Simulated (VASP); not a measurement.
# HfC (Fm-3m) in VASP: single point with PBE

Aim: the single point of HfC with PBE.

Program: VASP 6.6.1. These are calculated values, not measurements. Logs are shortened: lines on timing, memory, paths and dates and some standing lists are left out, and cuts for length are marked.

## 1. The cell of the first run

The structure is cubic, space group Fm-3m (No. 225). The conventional cell has a = 4.620 Å, b = 4.620 Å, c = 4.620 Å, α = 90.00°, β = 90.00°, γ = 90.00°. Within 3.1 Å of Hf (site symmetry m-3m) lie 6 C at 2.31 Å. C (site symmetry m-3m) has 6 Hf at 2.31 Å within 3.1 Å.

## 2. Single point, PBE

INCAR

```
  PREC = Accurate
  ENCUT = 600
  EDIFF = 1E-6
  ISMEAR = 0
  SIGMA = 0.1
  LREAL = False
  LASPH = True
  NELM = 120
  ALGO = Normal
  ISIF = 2
  LWAVE = False
  LCHARG = False
  GGA = PE
  NBANDS = 14
  GGA_COMPAT = False
```

KPOINTS

```
regular mesh
0
Gamma
  6 6 6
```

POSCAR

```
HfC
1.0
    0.0000000000      2.3100000000      2.3100000000
    2.3100000000      0.0000000000      2.3100000000
    2.3100000000      2.3100000000      0.0000000000
Hf C
1 1
Direct
    0.0000000000      0.0000000000      0.0000000000
    0.5000000000      0.5000000000      0.5000000000
```

Potentials or basis: VASP PAW PBE potentials, release 64 (Hf_pv, C).

Started as:

```sh
> cat potpaw_PBE.64/Hf_pv/POTCAR potpaw_PBE.64/C/POTCAR > POTCAR
> mpirun -np 1 vasp_std > vasp.out
```

OUTCAR:

```text
PREC = Accurate
   ENCUT = 600
   EDIFF = 1E-6
   ISMEAR = 0
   LREAL = False
   LASPH = True
   NELM = 120
   ISIF = 2
   GGA = PE

 ion  position               nearest neighbor table
   1  0.000  0.000  0.000-   2 2.31   2 2.31   2 2.31   2 2.31   2 2.31   2 2.31
   2  0.500  0.500  0.500-   1 2.31   1 2.31   1 2.31   1 2.31   1 2.31   1 2.31

  LATTYP: Found a face centered cubic cell.
 ALAT       =     4.6200000000

  Lattice vectors:

 A1 = (   0.0000000000,   2.3100000000,   2.3100000000)
 A2 = (   2.3100000000,   0.0000000000,   2.3100000000)
 A3 = (   2.3100000000,   2.3100000000,   0.0000000000)

Analysis of symmetry for initial positions (statically):
=====================================================================
 Subroutine PRICEL returns:
 Original cell was already a primitive cell.

 Routine SETGRP: Setting up the symmetry group for a
 face centered cubic supercell.

 Subroutine GETGRP returns: Found 48 space group operations
 (whereof 48 operations were pure point group operations)
 out of a pool of 48 trial point group operations.

The static configuration has the point symmetry O_h .

Analysis of symmetry for dynamics (positions and initial velocities):
=====================================================================
 Subroutine PRICEL returns:
 Original cell was already a primitive cell.

 Routine SETGRP: Setting up the symmetry group for a
 face centered cubic supercell.

 Subroutine GETGRP returns: Found 48 space group operations
 (whereof 48 operations were pure point group operations)
 out of a pool of 48 trial point group operations.

The dynamic configuration has the point symmetry O_h .

 Subroutine INISYM returns: Found 48 space group operations
 (whereof 48 operations are pure point group operations),
 and found     1 'primitive' translations

----------------------------------------------------------------------------------------

                                     Primitive cell

  volume of cell :      24.6528

  direct lattice vectors                    reciprocal lattice vectors
     0.000000000  2.310000000  2.310000000    -0.216450216  0.216450216  0.216450216
     2.310000000  0.000000000  2.310000000     0.216450216 -0.216450216  0.216450216
     2.310000000  2.310000000  0.000000000     0.216450216  0.216450216 -0.216450216

  length of vectors
     3.266833329  3.266833329  3.266833329     0.374902772  0.374902772  0.374902772

  position of ions in fractional coordinates (direct lattice)
     0.000000000  0.000000000  0.000000000
     0.500000000  0.500000000  0.500000000

  ion indices of the primitive-cell ions
   primitive index   ion index
                 1           1
                 2           2

----------------------------------------------------------------------------------------

 KPOINTS: regular mesh

Automatic generation of k-mesh.
 Grid dimensions read from file:
 generate k-points for:    6    6    6

 Generating k-lattice:

  Cartesian coordinates                     Fractional coordinates (reciprocal lattice)
    -0.036075036  0.036075036  0.036075036     0.166666667  0.000000000  0.000000000
     0.036075036 -0.036075036  0.036075036     0.000000000  0.166666667  0.000000000
     0.036075036  0.036075036 -0.036075036     0.000000000  0.000000000  0.166666667

  Length of vectors
     0.062483795  0.062483795  0.062483795

  Shift w.r.t. Gamma in fractional coordinates (k-lattice)
     0.000000000  0.000000000  0.000000000

 Subroutine IBZKPT returns following result:
 ===========================================

 Found     16 irreducible k-points:

 Following reciprocal coordinates:
            Coordinates               Weight
  0.000000  0.000000  0.000000      1.000000
  0.166667  0.000000  0.000000      8.000000
  0.333333  0.000000  0.000000      8.000000
  0.500000  0.000000  0.000000      4.000000
  0.166667  0.166667  0.000000      6.000000
  0.333333  0.166667  0.000000     24.000000
[... 8 lines left out ...]
 -0.333333  0.333333  0.166667     24.000000
 -0.333333  0.500000  0.166667     12.000000
   k-points           NKPTS =     16   k-points in BZ     NKDIM =     16   number of bands    NBANDS=     14
   number of dos      NEDOS =    301   number of ions     NIONS =      2
   total plane-waves  NPLWV =  21952
   dimension x,y,z NGX =    28 NGY =   28 NGZ =   28
   dimension x,y,z NGXF=    56 NGYF=   56 NGZF=   56
   ions per type =               1   1
   NGX,Y,Z   is equivalent  to a cutoff of  14.25, 14.25, 14.25 a.u.
   NGXF,Y,Z  is equivalent  to a cutoff of  28.50, 28.50, 28.50 a.u.
 SYSTEM =  unknown system
   PREC   = accura    normal or accurate (medium, high low for compatibility)
   ISTART =      0    job   : 0-new  1-cont  2-samecut
   ICHARG =      2    charge: 1-file 2-atom 10-const
   ISPIN  =      1    spin polarized calculation?
   LNONCOLLINEAR =      F non collinear calculations
   LSORBIT =      F    spin-orbit coupling
   LASPH  =      T    aspherical Exc in radial PAW
   ENCUT  =  600.0 eV  44.10 Ry    6.64 a.u.   6.52  6.52  6.52*2*pi/ulx,y,z
   NELM   =    120;   NELMIN=  2; NELMDL= -5     # of ELM steps
   EDIFF  = 0.1E-05   stopping-criterion for ELM
   LREAL  =      F    real-space projection
   EDIFFG = 0.1E-04   stopping-criterion for IOM
   NSW    =      0    number of steps for IOM
   IBRION =     -1    ionic relax: 0-MD 1-quasi-New 2-CG
   NFREE  =      0    steps in history (QN), initial steepest desc. (CG)
   ISIF   =      2    stress and relaxation
   ISYM   =      2    0-nonsym 1-usesym 2-fastsym
   POTIM  = 0.5000    time-step for ionic-motion
   TEBEG  =    0.0;   TEEND  =   0.0 temperature during run
   PSTRESS=    0.0 pullay stress
   NELECT =      14.0000    total number of electrons
   NUPDOWN=      -1.0000    fix difference up-down
   EMIN   =  10.00;   EMAX   =-10.00  energy-range for DOS
   EFERMI =   0.00;   METHOD = LEGACY
   ISMEAR =     0;   SIGMA  =   0.10  broadening in eV -4-tet -1-fermi 0-gaus
   EFERMI_NEDOS =   21; number of points for ismear=-14 and -15
   IALGO  =     38    algorithm
   IMIX   =      4    mixing-type and parameters
     AMIX     =   0.40;   BMIX     =  1.00
     AMIX_MAG =   1.60;   BMIX_MAG =  1.00
  volume/ion in A,a.u.               =      12.33        83.18
  Fermi-wavevector in a.u.,A,eV,Ry     =   1.355696  2.561893 25.006293  1.837911
  Thomas-Fermi vector in A             =   2.482761
   LORBIT       =      0    0 simple, 1 ext, 2 COOP (PROOUT), +10 PAW based schemes
   GGA     = PE    functional components
   LHFCALC =     F    Hartree Fock is set to
   AEXX    =    0.0000 exact exchange contribution
   IVDW    =     0    specifies the selected vdW correction
   LEPSILON=     F    determine dielectric tensor
   LRPA    =     F    only Hartree local field effects (RPA)
 non-spin polarized calculation
 Gauss-broadening in eV      SIGMA  =   0.10
  energy-cutoff  :      600.00
  volume of cell :       24.65
 maximum number of plane-waves:       869
 NGX is ok and might be reduce to    28
   NGX = 13   NGY = 13   NGZ = 13

 number of electron      14.0000000 magnetization

 Free energy of the ion-electron system (eV)
  ---------------------------------------------------
  ext. energy  EPLUGINS =         0.00000000
  ---------------------------------------------------
  free energy    TOTEN  =       -21.02854220 eV

  energy without entropy =      -21.02635023  energy(sigma->0) =      -21.02744622

 E-fermi :   5.9670     XC(G=0): -12.3800

 val. band max:        5.8679438765   @ k =   0.1667   0.1667   0.0000
 cond. band min:       6.0359827986   @ k =   0.5000   0.5000   0.0000
 fundamental gap:      0.1680389220
 Fermi energy:         5.9670055894

 k-point     1 :       0.0000    0.0000    0.0000
  band No.  band energies     occupation
      1     -23.3765      2.00000
      2     -23.3765      2.00000
      3     -23.3765      2.00000
      4      -6.2979      2.00000
      5       7.1247      0.00000
      6       7.1247      0.00000
      7       7.1247      0.00000
      8       7.4993      0.00000
      9       7.4993      0.00000
     10       7.4993      0.00000
     11       9.5545      0.00000
     12       9.5545      0.00000
     13      13.1699      0.00000
     14      17.1604      0.00000

 k-point     2 :       0.1667    0.0000    0.0000
  band No.  band energies     occupation
      1     -23.5684      2.00000
      2     -23.3949      2.00000
      3     -23.3949      2.00000
      4      -5.6052      2.00000
      5       4.5367      2.00000
      6       5.2506      2.00000
      7       5.2506      2.00000
      8       8.3797      0.00000
      9       8.3797      0.00000
     10       8.6681      0.00000
     11      11.9993      0.00000
     12      11.9993      0.00000
     13      14.4696      0.00000
     14      18.9596      0.00000

 k-point     3 :       0.3333    0.0000    0.0000
  band No.  band energies     occupation
      1     -23.9309      2.00000
      2     -23.4314      2.00000
      3     -23.4314      2.00000
      4      -3.8959      2.00000
      5       1.6527      2.00000
      6       3.6270      2.00000
      7       3.6270      2.00000
      8       9.8584      0.00000
      9      10.1861      0.00000
     10      10.1861      0.00000
     11      15.2822      0.00000
     12      15.5526      0.00000
     13      15.5526      0.00000
     14      19.9378      0.00000
[... 188 lines left out ...]
 k-point    15 :      -0.3333    0.3333    0.1667
  band No.  band energies     occupation
      1     -23.9241      2.00000
      2     -23.7311      2.00000
      3     -23.5596      2.00000
      4      -3.3520      2.00000
      5       1.8048      2.00000
      6       3.3746      2.00000
      7       3.7587      2.00000
      8       9.8830      0.00000
      9       9.9301      0.00000
     10      12.6117      0.00000
     11      14.7394      0.00000
     12      15.0179      0.00000
     13      18.5168      0.00000
     14      19.5810      0.00000

 k-point    16 :      -0.3333    0.5000    0.1667
  band No.  band energies     occupation
      1     -23.9178      2.00000
      2     -23.7240      2.00000
      3     -23.6356      2.00000
      4      -3.8343      2.00000
      5       3.4069      2.00000
      6       3.5605      2.00000
      7       3.7000      2.00000
      8       8.1432      0.00000
      9      11.4651      0.00000
     10      13.0041      0.00000
     11      13.0356      0.00000
     12      14.8178      0.00000
     13      17.9591      0.00000
     14      19.4755      0.00000

------------------------ aborting loop because EDIFF is reached ----------------------------------------

  FORCE on cell =-STRESS in cart. coord.  units (eV):
  Direction    XX          YY          ZZ          XY          YZ          ZX
  --------------------------------------------------------------------------------------
  -------------------------------------------------------------------------------------
  Total        0.6641845      0.6641845      0.6641845     -0.0000000     -0.0000000     -0.0000000
  in kB       43.1651606     43.1651606     43.1651606     -0.0000000     -0.0000000     -0.0000000
  external PRESSURE =      43.1651606 kB  Pullay stress =       0.0000000 kB

 VOLUME and BASIS-vectors are now :
 -----------------------------------------------------------------------------
  energy-cutoff  :      600.00
  volume of cell :       24.65
      direct lattice vectors                 reciprocal lattice vectors
     0.000000000  2.310000000  2.310000000    -0.216450216  0.216450216  0.216450216
     2.310000000  0.000000000  2.310000000     0.216450216 -0.216450216  0.216450216
     2.310000000  2.310000000  0.000000000     0.216450216  0.216450216 -0.216450216

 POSITION                                       TOTAL-FORCE (eV/Angst)
 -----------------------------------------------------------------------------------
      0.00000      0.00000      0.00000        -0.000000      0.000000      0.000000
      2.31000      2.31000      2.31000         0.000000     -0.000000     -0.000000
 -----------------------------------------------------------------------------------
    total drift:                                0.000000      0.000000      0.000000

  FREE ENERGIE OF THE ION-ELECTRON SYSTEM (eV)
  ---------------------------------------------------
  free  energy   TOTEN  =       -21.0285421982 eV

  energy  without entropy=      -21.0263502342  energy(sigma->0) =      -21.02744622
```

Wall time 8.2 s (1 thread of Intel Xeon 8481C, shared host); peak memory 0.15 GiB.

What came out:

- Free energy: -21.0285 eV
- Pressure: 4.3 GPa
- Band gap on the k mesh: zero (bands 7 and 8 overlap by 1.36 eV)

Caveat: the k points lie up to 0.39 Å⁻¹ apart, too coarse for converged energies and pressures of a metal; spin-orbit coupling is left out, which moves the levels of the heavy elements.

The gap in the log of VASP goes by the Fermi energy; the results here count the filled bands.